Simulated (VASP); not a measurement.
BeTe:

```
Be Te
1.0
     0.02899    2.82862    2.82862
     2.82862    0.02899    2.82862
     2.85762    2.85762    0.00000
Be Te
1 1
Direct
  0.00113 0.00113 0.99887
  0.24887 0.24887 0.25113
```

This cell differs from its parent crystal: shear xy strain +2.0%.

Base run:

```yaml
Program: VASP 6.6.1
Functional: r2SCAN
Potentials_or_basis: VASP PAW PBE potentials, release 64 (Be, Te)
Cutoff: 660 eV
k_mesh: 8 × 8 × 8
Occupations: gaussian, width 0.01 eV
Spin: no spin polarisation
```

Its results: band gap on the k mesh 2.26 eV (least direct gap 3.85 eV); pressure 0.2 GPa.

The run is repeated on the same cell with these changes: functional from r2SCAN to PBE; cutoff from 660 eV to 600 eV; occupations from gaussian, width 0.01 eV to fermi-dirac, width 0.02 eV. What comes out?

Band gap on the k mesh 1.90 eV (least direct gap 3.43 eV); pressure 0.4 GPa.

Caveats: spin-orbit coupling is left out, which moves the levels of the heavy elements; the PAW data sets were made with another functional, which shifts forces and pressure a little (at least some runs).

A k mesh can miss the band edges.

Wall times with 2 atoms in the input: PBE single point, 65 s; r2SCAN single point, 6.1 min. They ran on one MPI rank of Intel Xeon 8259CL. Launch command: `mpirun -np 1 vasp_std > vasp.out`. This isn't a like-for-like benchmark. The hosts were shared with other jobs.
